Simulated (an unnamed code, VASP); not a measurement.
# Al3GaAs4: VASP beside the unnamed code

The input POSCAR:

```
Al3GaAs4
1.0
   -2.8936637759      2.8936637759      5.7873651460
    2.8936637759     -2.8936637759      5.7873651460
    2.8936637759      2.8936637759     -5.7873651460
Al As Ga
3 4 1
Direct
    0.7500000000      0.2500000000      0.5000000000
    0.5000000000      0.5000000000      0.0000000000
    0.2500000000      0.7500000000      0.5000000000
    0.1249423857      0.6246537852      0.0000000000
    0.8750576143      0.8750576143      0.4997113995
    0.6246537852      0.1249423857      0.0000000000
    0.3753462148      0.3753462148      0.5002886005
    0.0000000000      0.0000000000      0.0000000000
```

INCAR.step1

```
SYSTEM = Al3GaAs4
  ALGO = Normal
  EDIFF = 1E-5
  ENCUT = 550
  GGA = PE
  GGA_COMPAT = .False.
  ISMEAR = 0
  LASPH = .True.
  LCHARG = .False.
  LREAL = .False.
  LWAVE = .True.
  NBANDS = 31
  NELM = 120
  PREC = Accurate
  SIGMA = 0.01
```

Contents of INCAR.step2:

```
SYSTEM = Al3GaAs4
  ALGO = Normal
  EDIFF = 1E-6
  ENCUT = 550
  GGA_COMPAT = .False.
  ISIF = 2
  ISMEAR = 0
  ISTART = 1
  LASPH = .True.
  LCHARG = .False.
  LMIXTAU = .True.
  LREAL = .False.
  LWAVE = .False.
  METAGGA = R2SCAN
  NBANDS = 31
  NELM = 120
  PREC = Accurate
  SIGMA = 0.01
```

The input KPOINTS:

```
k-points
0
Gamma
  6 6 6
  0 0 0
```

Input for the unnamed code:

```yaml
crystal:
  lattice:
    - [-2.8936637759, 2.8936637759, 5.787365146]
    - [2.8936637759, -2.8936637759, 5.787365146]
    - [2.8936637759, 2.8936637759, -5.787365146]
  atoms:
    - { symbol: Al, position: [0.75, 0.25, 0.5] }
    - { symbol: As, position: [0.1249423857, 0.6246537852, 0.0] }
    - { symbol: Al, position: [0.5, 0.5, 0.0] }
    - { symbol: As, position: [0.8750576143, 0.8750576143, 0.4997113995] }
    - { symbol: Al, position: [0.25, 0.75, 0.5] }
    - { symbol: As, position: [0.6246537852, 0.1249423857, 0.0] }
    - { symbol: Ga, position: [0.0, 0.0, 0.0] }
    - { symbol: As, position: [0.3753462148, 0.3753462148, 0.5002886005] }
kpoints:
  mp_grid: { grid: [6, 6, 6] }
hamiltonian:
  xc: r2scan
scf:
  occupations: { method: fixed }
  n_extra_bands: 6
output:
  forces: true
  stress: true
  eigenvalues: true
```

Alike in both runs: task single point; functional r2SCAN; k mesh 6 × 6 × 6; no spin polarisation.

|  | VASP | unnamed code |
| --- | --- | --- |
| version | VASP 6.6.1 | unnamed code |
| potentials or method | VASP PAW PBE potentials, release 64 (Al, As, Ga_d) | plane waves, PAW |
| plane-wave cutoff (eV) | 550 | 500 |
| occupations | gaussian, width 0.01 eV | fixed |
| valence electrons in the cell | 42 | 82 |

```csv
,VASP,unnamed code,unnamed code less VASP
gap on the k mesh at the Fermi level (eV),1.66,1.67,+0.010
pressure (GPa),-3.9,-3.9,+0.03
rms of the force components (eV/Å),0.011,0.006,-0.0053
```

VASP's potentials were made for PBE, not for r2SCAN. VASP's potentials hold 42 valence electrons a cell and the unnamed code's 82, so a difference there can come from the potentials and not from the codes.

Run times:

|  | VASP | unnamed code |
| --- | --- | --- |
| wall time | not given | 26 s |
| run on | 1 core | 2 threads |
| processor | virtual AMD Turin | Arm Neoverse V2 |
| launch command | `mpirun -np 1 vasp_std > vasp.out` | `dft run input.yaml --threads 2 --pin off --max-ram 3686MiB --backend cpu --events-out ev --progress --plain --runs-dir out` |

Each run was timed once on a shared host, so it is rough. A time includes anything else that the run computed. The unnamed code was a development build. These times show the scale of the cost.
